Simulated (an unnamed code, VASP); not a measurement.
## Two plane-wave programs on BiTe

```
Bi Te
1.0
     4.42200    0.00000    0.00000
    -2.21100    3.82956    0.00000
     0.00000    0.00000   24.05000
Bi Te
6 6
Cartesian
  0.0000 0.0000 3.0006
  0.0000 0.0000 21.0494
  0.0000 2.5530 7.0134
  2.2110 1.2765 17.0366
  2.2110 1.2765 11.1821
  0.0000 2.5530 12.8679
  0.0000 2.5530 1.2889
  2.2110 1.2765 22.7611
  2.2110 1.2765 5.0197
  0.0000 2.5530 19.0303
  0.0000 0.0000 8.7447
  0.0000 0.0000 15.3053
```

Alike in both runs: task electric field gradients; functional LDA; k mesh 11 × 11 × 2; occupations fermi-dirac, width 0.05 eV; no spin polarisation.

```csv
,VASP,unnamed code
version,VASP 6.6.1,unnamed code
potentials or method,"VASP PAW LDA potentials, release 64 (Bi_d, Te)","plane-wave PAW, scalar-relativistic"
plane-wave cutoff (eV),520,420
valence electrons in the cell,126,186
```

The unnamed code gave:

```
pressure (GPa)                                                : -1.6
traceless stress, the component that is largest in VASP (GPa) : -0.17
rms of the force components (eV/Å)                            : 0.061
size of Vzz on the site where it differs most (V/Å²)          : 80.0
```

Problem. Which values does VASP return?

Solution. Pressure (GPa): -1.5; traceless stress, the component that is largest in VASP (GPa): -0.17; rms of the force components (eV/Å): 0.048; size of Vzz on the site where it differs most (V/Å²): 76.6.

LDA's correlation is that of Perdew and Zunger in VASP and of Perdew and Wang (1992) in the unnamed code. Atom by atom the forces differ by 0.013 eV/Å (rms over components). VASP's potentials hold 126 valence electrons a cell and the unnamed code's 186, so a difference there can come from the potentials and not from the codes.

Spin-orbit coupling is off throughout.

Cost of the runs:

- unnamed code: 41 s of wall time on 4 threads of an Intel Xeon Platinum 8259CL (Skylake/Cascade Lake), started by `dft run input.yaml --threads 4 --pin off --max-ram 8192MiB --backend cpu --events-out ev --progress --plain --runs-dir out`.

Each run was timed once on a host shared with other jobs, which can slow it. A time includes anything else that the run computed. The unnamed code was a development build. These times show the scale of the cost.
